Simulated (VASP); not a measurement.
# F (P6_3/mmc) in VASP: single point with PBE

Aim: the single point of F with PBE.

Everything below comes from runs of VASP 6.6.1. Logs are shortened: lines on timing, memory, paths and dates and some standing lists are left out, and cuts for length are marked.

## 1. The cell of the first run

The structure is hexagonal, space group P6_3/mmc (No. 194). The conventional cell has a = 2.057 Å, b = 2.057 Å, c = 2.783 Å, α = 90.00°, β = 90.00°, γ = 120.00°. Within 2.4 Å of F (site symmetry -6m2) lie 12 F at 1.83 to 2.06 Å.

## 2. Single point, PBE

Contents of INCAR:

```
SYSTEM = F
PREC = Accurate
ENCUT = 600
EDIFF = 1E-6
ISMEAR = -1
SIGMA = 0.08
LREAL = .FALSE.
LASPH = .TRUE.
NELM = 120
ALGO = Normal
ISIF = 2
LWAVE = .FALSE.
LCHARG = .FALSE.
GGA = PE
NBANDS = 14
GGA_COMPAT = .FALSE.
```

Contents of KPOINTS:

```
regular mesh
0
G
  21 21 11
  0 0 0
```

Contents of POSCAR:

```
F
1.0
    2.0570600276      0.0000000000      0.0000000000
   -1.0285300138      1.7814662410      0.0000000000
    0.0000000000      0.0000000000      2.7828820521
F
2
Direct
    0.3333333333      0.6666666667      0.2500000000
    0.6666666667      0.3333333333      0.7500000000
```

Potentials or basis: VASP PAW PBE potentials, release 64 (F).

Run with:

```bash
cat potpaw_PBE.64/F/POTCAR > POTCAR
mpirun -np 1 vasp_std > vasp.out
```

OUTCAR:

```text
SYSTEM = F
   PREC = Accurate
   ENCUT = 600
   EDIFF = 1E-6
   ISMEAR = -1
   LREAL = .FALSE.
   LASPH = .TRUE.
   NELM = 120
   ISIF = 2
   GGA = PE

 ion  position               nearest neighbor table
   1  0.333  0.667  0.250-   2 1.83   2 1.83   2 1.83   2 1.83   2 1.83   2 1.83
   2  0.667  0.333  0.750-   1 1.83   1 1.83   1 1.83   1 1.83   1 1.83   1 1.83

  LATTYP: Found a hexagonal cell.
 ALAT       =     2.0570600276
 C/A-ratio  =     1.3528443579

  Lattice vectors:

 A1 = (   2.0570600276,   0.0000000000,   0.0000000000)
 A2 = (  -1.0285300138,   1.7814662410,   0.0000000000)
 A3 = (   0.0000000000,   0.0000000000,   2.7828820521)

Analysis of symmetry for initial positions (statically):
=====================================================================
 Subroutine PRICEL returns:
 Original cell was already a primitive cell.

 Routine SETGRP: Setting up the symmetry group for a
 hexagonal supercell.

 Subroutine GETGRP returns: Found 24 space group operations
 (whereof 12 operations were pure point group operations)
 out of a pool of 24 trial point group operations.

The static configuration has the point symmetry D_3d.
 The point group associated with its full space group is D_6h.

Analysis of symmetry for dynamics (positions and initial velocities):
=====================================================================
 Subroutine PRICEL returns:
 Original cell was already a primitive cell.

 Routine SETGRP: Setting up the symmetry group for a
 hexagonal supercell.

 Subroutine GETGRP returns: Found 24 space group operations
 (whereof 12 operations were pure point group operations)
 out of a pool of 24 trial point group operations.

The dynamic configuration has the point symmetry D_3d.
 The point group associated with its full space group is D_6h.

 Subroutine INISYM returns: Found 24 space group operations
 (whereof 12 operations are pure point group operations),
 and found     1 'primitive' translations

----------------------------------------------------------------------------------------

                                     Primitive cell

  volume of cell :      10.1981

  direct lattice vectors                    reciprocal lattice vectors
     2.057060028  0.000000000  0.000000000     0.486130685  0.280667682  0.000000000
    -1.028530014  1.781466241  0.000000000     0.000000000  0.561335364  0.000000000
     0.000000000  0.000000000  2.782882052     0.000000000  0.000000000  0.359339699

  length of vectors
     2.057060028  2.057060028  2.782882052     0.561335364  0.561335364  0.359339699

  position of ions in fractional coordinates (direct lattice)
     0.333333333  0.666666667  0.250000000
     0.666666667  0.333333333  0.750000000

  ion indices of the primitive-cell ions
   primitive index   ion index
                 1           1
                 2           2

----------------------------------------------------------------------------------------

 KPOINTS: regular mesh

Automatic generation of k-mesh.
 Grid dimensions read from file:
 generate k-points for:   21   21   11

 Generating k-lattice:

  Cartesian coordinates                     Fractional coordinates (reciprocal lattice)
     0.023149080  0.013365128  0.000000000     0.047619048 -0.000000000  0.000000000
     0.000000000  0.026730255  0.000000000     0.000000000  0.047619048  0.000000000
     0.000000000  0.000000000  0.032667245     0.000000000  0.000000000  0.090909091

  Length of vectors
     0.026730255  0.026730255  0.032667245

  Shift w.r.t. Gamma in fractional coordinates (k-lattice)
     0.000000000  0.000000000  0.000000000

 Subroutine IBZKPT returns following result:
 ===========================================

 Found    288 irreducible k-points:

 Following reciprocal coordinates:
            Coordinates               Weight
  0.000000  0.000000  0.000000      1.000000
  0.047619 -0.000000  0.000000      6.000000
  0.095238  0.000000  0.000000      6.000000
  0.142857  0.000000  0.000000      6.000000
  0.190476  0.000000  0.000000      6.000000
  0.238095  0.000000  0.000000      6.000000
[... 16 lines left out ...]
  0.142857  0.095238  0.000000     12.000000
  0.190476  0.095238  0.000000     12.000000
 [... further k-points ...]
   k-points           NKPTS =    288   k-points in BZ     NKDIM =    288   number of bands    NBANDS=     14
   number of dos      NEDOS =    301   number of ions     NIONS =      2
   total plane-waves  NPLWV =   6144
   dimension x,y,z NGX =    16 NGY =   16 NGZ =   24
   dimension x,y,z NGXF=    32 NGYF=   32 NGZF=   48
   ions per type =               2
   NGX,Y,Z   is equivalent  to a cutoff of  12.93, 12.93, 14.34 a.u.
   NGXF,Y,Z  is equivalent  to a cutoff of  25.86, 25.86, 28.67 a.u.
 SYSTEM =  F
   PREC   = accura    normal or accurate (medium, high low for compatibility)
   ISTART =      0    job   : 0-new  1-cont  2-samecut
   ICHARG =      2    charge: 1-file 2-atom 10-const
   ISPIN  =      1    spin polarized calculation?
   LNONCOLLINEAR =      F non collinear calculations
   LSORBIT =      F    spin-orbit coupling
   LASPH  =      T    aspherical Exc in radial PAW
   ENCUT  =  600.0 eV  44.10 Ry    6.64 a.u.   4.11  4.11  5.56*2*pi/ulx,y,z
   NELM   =    120;   NELMIN=  2; NELMDL= -5     # of ELM steps
   EDIFF  = 0.1E-05   stopping-criterion for ELM
   LREAL  =      F    real-space projection
   EDIFFG = 0.1E-04   stopping-criterion for IOM
   NSW    =      0    number of steps for IOM
   IBRION =     -1    ionic relax: 0-MD 1-quasi-New 2-CG
   NFREE  =      0    steps in history (QN), initial steepest desc. (CG)
   ISIF   =      2    stress and relaxation
   ISYM   =      2    0-nonsym 1-usesym 2-fastsym
   POTIM  = 0.5000    time-step for ionic-motion
   TEBEG  =    0.0;   TEEND  =   0.0 temperature during run
   PSTRESS=    0.0 pullay stress
   NELECT =      14.0000    total number of electrons
   NUPDOWN=      -1.0000    fix difference up-down
   EMIN   =  10.00;   EMAX   =-10.00  energy-range for DOS
   EFERMI =   0.00;   METHOD = LEGACY
   ISMEAR =    -1;   SIGMA  =   0.08  broadening in eV -4-tet -1-fermi 0-gaus
   EFERMI_NEDOS =   21; number of points for ismear=-14 and -15
   IALGO  =     38    algorithm
   IMIX   =      4    mixing-type and parameters
     AMIX     =   0.40;   BMIX     =  1.00
     AMIX_MAG =   1.60;   BMIX_MAG =  1.00
  volume/ion in A,a.u.               =       5.10        34.41
  Fermi-wavevector in a.u.,A,eV,Ry     =   1.819468  3.438296 45.041588  3.310463
  Thomas-Fermi vector in A             =   2.876246
   LORBIT       =      0    0 simple, 1 ext, 2 COOP (PROOUT), +10 PAW based schemes
   GGA     = PE    functional components
   LHFCALC =     F    Hartree Fock is set to
   AEXX    =    0.0000 exact exchange contribution
   IVDW    =     0    specifies the selected vdW correction
   LEPSILON=     F    determine dielectric tensor
   LRPA    =     F    only Hartree local field effects (RPA)
 non-spin polarized calculation
  energy-cutoff  :      600.00
  volume of cell :       10.20
 maximum number of plane-waves:       354
   NGX =  9   NGY =  9   NGZ = 11

 number of electron      14.0000015 magnetization

 Free energy of the ion-electron system (eV)
  ---------------------------------------------------
  ext. energy  EPLUGINS =         0.00000000
  ---------------------------------------------------
  free energy    TOTEN  =         1.77865711 eV

  energy without entropy =        1.81655981  energy(sigma->0) =        1.79760846

 E-fermi :   5.9753     XC(G=0): -14.5020

 val. band max:        5.9738518441   @ k =   0.4286   0.0952   0.0000
 cond. band min:       5.9774198027   @ k =   0.3333   0.0952   0.0909
 fundamental gap:      0.0035679585
 Fermi energy:         5.9752907892

 k-point     1 :       0.0000    0.0000    0.0000
  band No.  band energies     occupation
      1     -23.5473      2.00000
      2     -14.5561      2.00000
      3      -4.3713      2.00000
      4       4.2661      2.00000
      5       4.2661      2.00000
      6       6.4942      0.00305
      7       6.4942      0.00305
      8       8.0898      0.00000
      9      28.3739      0.00000
     10      29.1714      0.00000
     11      41.0804      0.00000
     12      43.6324      0.00000
     13      43.6324      0.00000
     14      49.1251      0.00000

 k-point     2 :       0.0476   -0.0000    0.0000
  band No.  band energies     occupation
      1     -23.4773      2.00000
      2     -14.5363      2.00000
      3      -4.3066      2.00000
      4       4.0717      2.00000
      5       4.1879      2.00000
      6       6.3725      0.01385
      7       6.5105      0.00248
      8       8.0364      0.00000
      9      28.4883      0.00000
     10      29.3404      0.00000
     11      40.8983      0.00000
     12      42.5890      0.00000
     13      43.8194      0.00000
     14      50.3115      0.00000

 k-point     3 :       0.0952    0.0000    0.0000
  band No.  band energies     occupation
      1     -23.2685      2.00000
      2     -14.4810      2.00000
      3      -4.1125      2.00000
      4       3.5182      2.00000
      5       3.9734      2.00000
      6       6.0221      0.71525
      7       6.5464      0.00159
      8       7.8766      0.00000
      9      28.7973      0.00000
     10      29.8178      0.00000
     11      40.3542      0.00000
     12      40.7302      0.00000
     13      44.3723      0.00000
     14      48.9410      0.00000
[... 324 lines left out ...]
 k-point    23 :       0.1429    0.0952    0.0000
  band No.  band energies     occupation
      1     -22.2544      2.00000
      2     -14.3031      2.00000
      3      -3.1760      2.00000
      4       1.6698      2.00000
      5       2.4909      2.00000
      6       5.0236      1.99999
      7       6.3629      0.01561
      8       7.0912      0.00000
      9      29.8058      0.00000
     10      31.6459      0.00000
     11      37.1475      0.00000
     12      37.7738      0.00000
     13      45.6404      0.00000
     14      47.1294      0.00000

 k-point    24 :       0.1905    0.0952    0.0000
  band No.  band energies     occupation
      1     -21.6720      2.00000
      2     -14.2772      2.00000
      3      -2.6425      2.00000
      4       0.6977      2.00000
      5       1.9742      2.00000
      6       4.4657      2.00000
      7       6.2849      0.04084
      8       6.6337      0.00053
      9      29.8885      0.00000
     10      32.5381      0.00000
     11      36.4392      0.00000
     12      36.4807      0.00000
     13      44.9012      0.00000
     14      47.3235      0.00000

 [... further k-points ...]

------------------------ aborting loop because EDIFF is reached ----------------------------------------

  FORCE on cell =-STRESS in cart. coord.  units (eV):
  Direction    XX          YY          ZZ          XY          YZ          ZX
  --------------------------------------------------------------------------------------
  -------------------------------------------------------------------------------------
  Total       13.9459176     13.9459176     13.9865950      0.0000000     -0.0000000      0.0000000
  in kB     2190.9795132   2190.9795131   2197.3701512      0.0000000     -0.0000000      0.0000000
  external PRESSURE =    2193.1097258 kB  Pullay stress =       0.0000000 kB

 VOLUME and BASIS-vectors are now :
 -----------------------------------------------------------------------------
  energy-cutoff  :      600.00
  volume of cell :       10.20
      direct lattice vectors                 reciprocal lattice vectors
     2.057060028  0.000000000  0.000000000     0.486130685  0.280667682  0.000000000
    -1.028530014  1.781466241  0.000000000     0.000000000  0.561335364  0.000000000
     0.000000000  0.000000000  2.782882052     0.000000000  0.000000000  0.359339699

 POSITION                                       TOTAL-FORCE (eV/Angst)
 -----------------------------------------------------------------------------------
     -0.00000      1.18764      0.69572        -0.000000      0.000000      0.000000
      1.02853      0.59382      2.08716         0.000000     -0.000000      0.000000
 -----------------------------------------------------------------------------------
    total drift:                                0.000000     -0.000000      0.000000

  FREE ENERGIE OF THE ION-ELECTRON SYSTEM (eV)
  ---------------------------------------------------
  free  energy   TOTEN  =         1.7786571080 eV

  energy  without entropy=        1.8165598129  energy(sigma->0) =        1.79760846
```

Wall time 23 s (1 thread of Intel Xeon (Emerald Rapids), shared host); peak memory 0.14 GiB.

Results:

* Free energy: 1.7787 eV
* Pressure: 219.3 GPa
* Band gap on the k mesh: zero (bands 7 and 8 overlap by 3.09 eV)

Caveat: the cell stands under pressure.
